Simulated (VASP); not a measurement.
# LiNbO3 (R3c) in VASP: settings compared, part 2 of 2

VASP 6.6.1. The steps go on from the part before.

### 4 Single point, r2SCAN

Input file POSCAR:

```
LiNbO3
1.0
    2.5687004030      1.4830398691      4.6282271846
   -2.5687004030      1.4830398691      4.6282271846
    0.0000000000     -2.9660797383      4.6282271845
Li Nb O
2 2 6
Direct
    0.7821703289      0.7821703289      0.7821703289
    0.2821703289      0.2821703289      0.2821703289
    0.5001763114      0.5001763114      0.5001763114
    1.0001763114      1.0001763114      0.0001763114
    0.6079877643      0.2196418015      0.8620237939
    0.8620237939      0.6079877643      0.2196418015
    0.1079877643      0.3620237939      0.7196418015
    0.2196418015      0.8620237939      0.6079877643
    0.7196418015      0.1079877643      0.3620237939
    0.3620237939      0.7196418015      0.1079877643
```

Input file INCAR.step1:

```
ALGO     = Normal         # electronic algorithm
EDIFF    = 1E-4           # SCF threshold, eV
ENCUT    = 520            # plane-wave cutoff, eV
GGA      = PE             # functional
ISMEAR   = -1             # smearing method
LASPH    = T              # aspherical terms in the spheres
LCHARG   = F              # write CHGCAR
LREAL    = F              # projectors in reciprocal space
LWAVE    = T              # write WAVECAR
NBANDS   = 45             # bands
NELM     = 80             # most SCF steps
PREC     = Accurate       # precision mode
SIGMA    = 0.02           # smearing width, eV
```

Input file INCAR.step2:

```
ALGO     = Normal         # electronic algorithm
EDIFF    = 1E-6           # SCF threshold, eV
ENCUT    = 520            # plane-wave cutoff, eV
ISIF     = 2              # what is computed and relaxed
ISMEAR   = -1             # smearing method
ISTART   = 1            
LASPH    = T              # aspherical terms in the spheres
LCHARG   = F              # write CHGCAR
LMIXTAU  = T            
LREAL    = F              # projectors in reciprocal space
LWAVE    = F              # write WAVECAR
METAGGA  = R2SCAN         # meta-GGA
NBANDS   = 45             # bands
NELM     = 80             # most SCF steps
PREC     = Accurate       # precision mode
SIGMA    = 0.02           # smearing width, eV
```

Input file KPOINTS:

```
k-points
0
Gamma
  6 6 6
```

Run with:

```console
cat potpaw_PBE.64/Li_sv/POTCAR potpaw_PBE.64/Nb_sv/POTCAR potpaw_PBE.64/O/POTCAR > POTCAR
cp INCAR.step1 INCAR
mpirun -np 1 vasp_std > vasp.out
cp INCAR.step2 INCAR
mpirun -np 1 vasp_std > vasp.out
```

Run time: 21 min. Hardware: 1 thread of AMD EPYC 7R13, shared host; peak memory 0.36 GiB.

The run converged. Its results:

```
Free energy            : -118.6458 eV
Largest force          : 0.024 eV/Å
Band gap on the k mesh : 4.03 eV (least direct gap 4.06 eV)
```

Forces in eV/Å, atoms in the order of the input:
```
Li   0.000  0.000 -0.016
Li   0.000  0.000 -0.016
Nb   0.000  0.000 -0.024
Nb   0.000  0.000 -0.024
O    0.010 -0.014  0.013
O    0.007  0.015  0.013
O   -0.007  0.015  0.013
O   -0.017 -0.001  0.013
O   -0.010 -0.014  0.013
O    0.017 -0.001  0.013
```

Levels at points of the mesh, in eV from the valence-band top:
| k point | band 30 | band 31 | band 32 | band 33 | band 34 | band 35 | band 36 | band 37 | band 38 | band 39 |
| --- | --- | --- | --- | --- | --- | --- | --- | --- | --- | --- |
| (0.00, 0.00, 0.00) | -0.72 | -0.66 | -0.51 | -0.01 | -0.01 | 4.05 | 4.05 | 4.51 | 5.58 | 5.58 |
| (0.50, 0.00, 0.00) | -0.45 | -0.29 | -0.29 | -0.20 | -0.20 | 4.30 | 4.30 | 5.16 | 5.16 | 5.40 |
| (0.50, 0.50, 0.00) | -0.97 | -0.68 | -0.67 | -0.48 | -0.20 | 4.13 | 4.57 | 5.03 | 5.06 | 5.69 |
| (0.50, 0.50, 0.50) | -0.64 | -0.31 | -0.31 | -0.31 | -0.31 | 5.09 | 5.09 | 5.28 | 5.28 | 5.28 |

Caveat: the cutoff is under 1.25 times the usual one of these potentials, so pressure, stress and relaxed cells hold a basis-set (Pulay) error; the PAW data sets were made with another functional, which shifts forces and pressure a little.

### 5 Single point, r2SCAN

POSCAR is that of step 4.

Input file INCAR.step1:

```
SYSTEM = LiNbO3
PREC     = Accurate       ! precision mode
ENCUT    = 520            ! plane-wave cutoff, eV
ISMEAR   = 0              ! smearing method
SIGMA    = 0.01           ! smearing width, eV
LREAL    = .False.        ! projectors in reciprocal space
LASPH    = .True.         ! aspherical terms in the spheres
NELM     = 60             ! most SCF steps
NBANDS   = 45             ! bands
GGA      = PE             ! functional
ALGO     = Normal         ! electronic algorithm
EDIFF    = 1E-4           ! SCF threshold, eV
LWAVE    = .True.         ! write WAVECAR
LCHARG   = .False.        ! write CHGCAR
```

Input file INCAR.step2:

```
SYSTEM = LiNbO3
PREC     = Accurate       ! precision mode
ENCUT    = 520            ! plane-wave cutoff, eV
EDIFF    = 1E-6           ! SCF threshold, eV
ISMEAR   = 0              ! smearing method
SIGMA    = 0.01           ! smearing width, eV
LREAL    = .False.        ! projectors in reciprocal space
LASPH    = .True.         ! aspherical terms in the spheres
NELM     = 60             ! most SCF steps
ALGO     = Normal         ! electronic algorithm
ISIF     = 2              ! what is computed and relaxed
LWAVE    = .False.        ! write WAVECAR
LCHARG   = .False.        ! write CHGCAR
METAGGA  = R2SCAN         ! meta-GGA
LMIXTAU  = .True.       
NBANDS   = 45             ! bands
ISTART   = 1
```

Input file KPOINTS:

```
Automatic mesh
0
Gamma
  6 6 6
  0 0 0
```

Potentials or basis: VASP PAW PBE potentials, release 64 (Li_sv, Nb_sv, O).

Run with:

```console
cat potpaw_PBE.64/Li_sv/POTCAR potpaw_PBE.64/Nb_sv/POTCAR potpaw_PBE.64/O/POTCAR > POTCAR
cp INCAR.step1 INCAR
mpirun -np 1 vasp_std > vasp.out
cp INCAR.step2 INCAR
mpirun -np 1 vasp_std > vasp.out
```

OUTCAR:

```text
SYSTEM = LiNbO3
   PREC = Accurate
   ENCUT = 520
   EDIFF = 1E-6
   ISMEAR = 0
   LREAL = .False.
   LASPH = .True.
   NELM = 60
   ISIF = 2
   METAGGA = R2SCAN
   ISTART = 1

 ion  position               nearest neighbor table
   1  0.782  0.782  0.782-   9 2.05   7 2.05  10 2.05   6 2.24   5 2.24   8 2.24
   2  0.282  0.282  0.282-   5 2.05   6 2.05   8 2.05   7 2.24   9 2.24  10 2.24
   3  0.500  0.500  0.500-   5 1.88   8 1.88   6 1.88  10 2.14   9 2.14   7 2.14
   4  0.000  0.000  0.000-   9 1.88  10 1.88   7 1.88   8 2.14   5 2.14   6 2.14
   5  0.608  0.220  0.862-   3 1.88   2 2.05   4 2.14   1 2.24
   6  0.862  0.608  0.220-   3 1.88   2 2.05   4 2.14   1 2.24
   7  0.108  0.362  0.720-   4 1.88   1 2.05   3 2.14   2 2.24
   8  0.220  0.862  0.608-   3 1.88   2 2.05   4 2.14   1 2.24
   9  0.720  0.108  0.362-   4 1.88   1 2.05   3 2.14   2 2.24
  10  0.362  0.720  0.108-   4 1.88   1 2.05   3 2.14   2 2.24

  LATTYP: Found a trigonal (rhomboedric) cell.
 ALAT       =     5.4971006800
 COS(alpha) =     0.5632936358

  Lattice vectors:

 A1 = (   2.5687004030,   1.4830398691,   4.6282271846)
 A2 = (  -2.5687004030,   1.4830398691,   4.6282271846)
 A3 = (   0.0000000000,  -2.9660797383,   4.6282271845)

Analysis of symmetry for initial positions (statically):
=====================================================================
 Subroutine PRICEL returns:
 Original cell was already a primitive cell.

 Routine SETGRP: Setting up the symmetry group for a
 trigonal (rhombohedral) supercell.

 Subroutine GETGRP returns: Found  6 space group operations
 (whereof  3 operations were pure point group operations)
 out of a pool of 12 trial point group operations.

The static configuration has the point symmetry C_3 .
 The point group associated with its full space group is C_3v.

Analysis of symmetry for dynamics (positions and initial velocities):
=====================================================================
 Subroutine PRICEL returns:
 Original cell was already a primitive cell.

 Routine SETGRP: Setting up the symmetry group for a
 trigonal (rhombohedral) supercell.

 Subroutine GETGRP returns: Found  6 space group operations
 (whereof  3 operations were pure point group operations)
 out of a pool of 12 trial point group operations.

The dynamic configuration has the point symmetry C_3 .
 The point group associated with its full space group is C_3v.

 Subroutine INISYM returns: Found  6 space group operations
 (whereof  3 operations are pure point group operations),
 and found     1 'primitive' translations

----------------------------------------------------------------------------------------

                                     Primitive cell

  volume of cell :     105.7870

  direct lattice vectors                    reciprocal lattice vectors
     2.568700403  1.483039869  4.628227185     0.194650960  0.112381784  0.072021817
    -2.568700403  1.483039869  4.628227185    -0.194650960  0.112381784  0.072021817
     0.000000000 -2.966079738  4.628227185     0.000000000 -0.224763569  0.072021817

  length of vectors
     5.497100680  5.497100680  5.497100680     0.236020770  0.236020770  0.236020770

  position of ions in fractional coordinates (direct lattice)
     0.782170329  0.782170329  0.782170329
     0.282170329  0.282170329  0.282170329
[... 76 lines left out ...]
   number of dos      NEDOS =    301   number of ions     NIONS =     10
   total plane-waves  NPLWV =  74088
   dimension x,y,z NGX =    42 NGY =   42 NGZ =   42
   dimension x,y,z NGXF=    84 NGYF=   84 NGZF=   84
   ions per type =               2   2   6
   NGX,Y,Z   is equivalent  to a cutoff of  12.70, 12.70, 12.70 a.u.
   NGXF,Y,Z  is equivalent  to a cutoff of  25.40, 25.40, 25.40 a.u.
 SYSTEM =  LiNbO3
   PREC   = accura    normal or accurate (medium, high low for compatibility)
   ISTART =      1    job   : 0-new  1-cont  2-samecut
   ICHARG =      0    charge: 1-file 2-atom 10-const
   ISPIN  =      1    spin polarized calculation?
   LNONCOLLINEAR =      F non collinear calculations
   LSORBIT =      F    spin-orbit coupling
   LASPH  =      T    aspherical Exc in radial PAW
   ENCUT  =  520.0 eV  38.22 Ry    6.18 a.u.  10.22 10.22 10.22*2*pi/ulx,y,z
   NELM   =     60;   NELMIN=  2; NELMDL=  0     # of ELM steps
   EDIFF  = 0.1E-05   stopping-criterion for ELM
   LREAL  =      F    real-space projection
   EDIFFG = 0.1E-04   stopping-criterion for IOM
   NSW    =      0    number of steps for IOM
   IBRION =     -1    ionic relax: 0-MD 1-quasi-New 2-CG
   NFREE  =      0    steps in history (QN), initial steepest desc. (CG)
   ISIF   =      2    stress and relaxation
   ISYM   =      2    0-nonsym 1-usesym 2-fastsym
   POTIM  = 0.5000    time-step for ionic-motion
   TEBEG  =    0.0;   TEEND  =   0.0 temperature during run
   PSTRESS=    0.0 pullay stress
   NELECT =      68.0000    total number of electrons
   NUPDOWN=      -1.0000    fix difference up-down
   EMIN   =  10.00;   EMAX   =-10.00  energy-range for DOS
   EFERMI =   0.00;   METHOD = LEGACY
   ISMEAR =     0;   SIGMA  =   0.01  broadening in eV -4-tet -1-fermi 0-gaus
   EFERMI_NEDOS =   21; number of points for ismear=-14 and -15
   IALGO  =     38    algorithm
   IMIX   =      4    mixing-type and parameters
     AMIX     =   0.40;   BMIX     =  1.00
     AMIX_MAG =   1.60;   BMIX_MAG =  1.00
  volume/ion in A,a.u.               =      10.58        71.39
  Fermi-wavevector in a.u.,A,eV,Ry     =   1.412864  2.669926 27.159747  1.996185
  Thomas-Fermi vector in A             =   2.534569
   LORBIT       =      0    0 simple, 1 ext, 2 COOP (PROOUT), +10 PAW based schemes
   METAGGA = R2SCAN    functional components
   LHFCALC =     F    Hartree Fock is set to
   AEXX    =    0.0000 exact exchange contribution
   IVDW    =     0    specifies the selected vdW correction
   LEPSILON=     F    determine dielectric tensor
   LRPA    =     F    only Hartree local field effects (RPA)
 non-spin polarized calculation
 Gauss-broadening in eV      SIGMA  =   0.01
  energy-cutoff  :      520.00
  volume of cell :      105.79
 maximum number of plane-waves:      2892
 NGX is ok and might be reduce to    42
   NGX = 21   NGY = 21   NGZ = 21

 number of electron      67.9999997 magnetization

 Free energy of the ion-electron system (eV)
  ---------------------------------------------------
  ext. energy  EPLUGINS =         0.00000000
  ---------------------------------------------------
  free energy    TOTEN  =      -118.64584333 eV

  energy without entropy =     -118.64584333  energy(sigma->0) =     -118.64584333

 E-fermi :   3.3321     XC(G=0): -11.5104

 val. band max:        3.1986787971   @ k =   0.1667   0.1667   0.1667
 cond. band min:       7.2273585096   @ k =   0.5000   0.3333   0.0000
 fundamental gap:      4.0286797125
 Fermi energy:         3.3320572485

 k-point     1 :       0.0000    0.0000    0.0000
  band No.  band energies     occupation
      1     -52.6732      2.00000
      2     -52.6562      2.00000
      3     -40.6092      2.00000
      4     -40.6066      2.00000
      5     -28.2613      2.00000
      6     -28.2613      2.00000
[... 1141 lines left out ...]
     44      13.3613      0.00000
     45      14.4325      0.00000

 [... further k-points ...]

------------------------ aborting loop because EDIFF is reached ----------------------------------------

  FORCE on cell =-STRESS in cart. coord.  units (eV):
  Direction    XX          YY          ZZ          XY          YZ          ZX
  --------------------------------------------------------------------------------------
  -------------------------------------------------------------------------------------
  Total       -0.1232247     -0.1232247     -0.1136830      0.0000000     -0.0000000      0.0000000
  in kB       -1.8662775     -1.8662775     -1.7217650      0.0000000     -0.0000000      0.0000000
  external PRESSURE =      -1.8181066 kB  Pullay stress =       0.0000000 kB

 VOLUME and BASIS-vectors are now :
 -----------------------------------------------------------------------------
  energy-cutoff  :      520.00
  volume of cell :      105.79
      direct lattice vectors                 reciprocal lattice vectors
     2.568700403  1.483039869  4.628227185     0.194650960  0.112381784  0.072021817
    -2.568700403  1.483039869  4.628227185    -0.194650960  0.112381784  0.072021817
     0.000000000 -2.966079738  4.628227185     0.000000000 -0.224763569  0.072021817

 POSITION                                       TOTAL-FORCE (eV/Angst)
 -----------------------------------------------------------------------------------
      0.00000     -0.00000     10.86019         0.000000      0.000000     -0.015569
      0.00000     -0.00000      3.91785         0.000000      0.000000     -0.015569
      0.00000     -0.00000      6.94479         0.000000      0.000000     -0.023596
      0.00000     -0.00000      0.00245         0.000000      0.000000     -0.023596
      0.99754     -1.32942      7.82010         0.009668     -0.013800      0.013055
      0.65254      1.52861      7.82010         0.007117      0.015273      0.013055
     -0.65254     -1.43747      5.50599        -0.007117      0.015273      0.013055
     -1.65009     -0.19919      7.82010        -0.016785     -0.001473      0.013055
      1.57116      0.15362      5.50599        -0.009668     -0.013800      0.013055
     -0.91861      1.28385      5.50599         0.016785     -0.001473      0.013055
 -----------------------------------------------------------------------------------
    total drift:                               -0.000000     -0.000001     -0.084372

  FREE ENERGIE OF THE ION-ELECTRON SYSTEM (eV)
  ---------------------------------------------------
  free  energy   TOTEN  =      -118.6458433261 eV

  energy  without entropy=     -118.6458433261  energy(sigma->0) =     -118.64584333
```

Wall time 20 min (1 thread of AMD EPYC 7R13, shared host); peak memory 0.36 GiB.

What came out:

* Free energy: -118.6458 eV
* Largest force: 0.024 eV/Å
* Band gap on the k mesh: 4.03 eV (least direct gap 4.06 eV)

Forces in eV/Å, atoms in the order of the input:
```
Li   0.000  0.000 -0.016
Li   0.000  0.000 -0.016
Nb   0.000  0.000 -0.024
Nb   0.000  0.000 -0.024
O    0.010 -0.014  0.013
O    0.007  0.015  0.013
O   -0.007  0.015  0.013
O   -0.017 -0.001  0.013
O   -0.010 -0.014  0.013
O    0.017 -0.001  0.013
```

Caveat: the cutoff is under 1.25 times the usual one of these potentials, so pressure, stress and relaxed cells hold a basis-set (Pulay) error; the PAW data sets were made with another functional, which shifts forces and pressure a little.

### 6 Summary

| level | cell | smearing | gap on the mesh (eV) | largest force (eV/Å) |
| --- | --- | --- | --- | --- |
| PBE | a = 5.497 Å, angles 55.7°, 10 atoms, atomic positions A | fermi-dirac 0.02 eV | 3.61 | 0.11 |
| PBE | a = 5.550 Å, angles 55.8°, 10 atoms, atomic positions B | fermi-dirac 0.02 eV | 3.55 | 0.02 |
| r2SCAN | a = 5.497 Å, angles 55.7°, 10 atoms, atomic positions A | fermi-dirac 0.02 eV | 4.03 | 0.02 |
| r2SCAN | a = 5.497 Å, angles 55.7°, 10 atoms, atomic positions A | gaussian 0.01 eV | 4.03 | 0.02 |

Alike in all rows: task single point; potentials or basis VASP PAW PBE potentials, release 64 (Li_sv, Nb_sv, O); no spin polarisation; k mesh 6 × 6 × 6; cutoff (eV) 520.

On the cell as given the gap runs from 3.61 eV (PBE) to 4.03 eV (r2SCAN).

Caveats: the cutoff is under 1.25 times the usual one of these potentials, so pressure, stress and relaxed cells hold a basis-set (Pulay) error; the PAW data sets were made with another functional, which shifts forces and pressure a little (at least some runs).

Total energies depend on the potentials used, so only differences within one code and one set of settings carry meaning.
